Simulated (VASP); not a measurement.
Write the native input for VASP 6.6.1 that does the following.

```
Task                   : single point
Functional             : PBEsol
Potentials or basis    : VASP PAW PBE potentials, release 64 (Cu, O)
Cutoff                 : 600 eV
k mesh                 : 7 × 7 × 7
Occupations            : gaussian, width 0.05 eV
Spin                   : collinear spin, ferromagnetic start
Starting moments       : [0.44, 0.69] μB
Hubbard terms          : Cu d U = 4.0 eV
Dipole correction      : no
Further INCAR settings : ALGO = Normal; EDIFF = 1e-06; NBANDS = 20
```

The structure of CuO lies in POSCAR:

```
CuO
1.0
    2.5525506100      0.0000000000      0.0000000000
    0.0000000000      2.5525506100      0.0000000000
    0.0000000000      0.0000000000      2.5525506100
Cu O
1 1
Direct
    0.0000000000      0.0000000000      0.0000000000
    0.5000000000      0.5000000000      0.5000000000
```

These files were run (other wordings do the same):

INCAR

```
PREC = Accurate ; ENCUT = 600
EDIFF = 1E-6 ; ISMEAR = 0
SIGMA = 0.05 ; LREAL = F
LASPH = T ; NELM = 200
ALGO = Normal ; ISIF = 2
LWAVE = F ; LCHARG = F
ISPIN = 2 ; MAGMOM = 0.44 0.69
LORBIT = 11 ; LMAXMIX = 4
LDAU = T ; LDAUTYPE = 2
LDAUL = 2 -1 ; LDAUU = 4 0
LDAUJ = 0 0 ; LDAUPRINT = 1
GGA = PS ; NBANDS = 20
GGA_COMPAT = F
```

KPOINTS

```
regular mesh
0
Gamma
  7 7 7
```

Potentials or basis: VASP PAW PBE potentials, release 64 (Cu, O).

Run with:

```console
$ cat potpaw_PBE.64/Cu/POTCAR potpaw_PBE.64/O/POTCAR > POTCAR
$ mpirun -np 1 vasp_std > vasp.out
```

Results of the run:

```
Pressure                                              : 7.7 GPa
Band gap on the k mesh                                : zero (filled and empty bands overlap)
Net moment                                            : 1.00 μB per cell
Site moments                                          : Cu +0.41; O +0.55 μB
Valence electrons inside the program's atomic spheres : Cu 9.95; O 4.87
```

Caveat: the cell stands under pressure; the PAW data sets were made with another functional, which shifts forces and pressure a little; a cell with one magnetic atom can't hold antiferromagnetic order, which such compounds often take.

Wall time 16 s on 1 thread of Intel Xeon 8481C, on a shared host, peak memory 0.14 GiB.
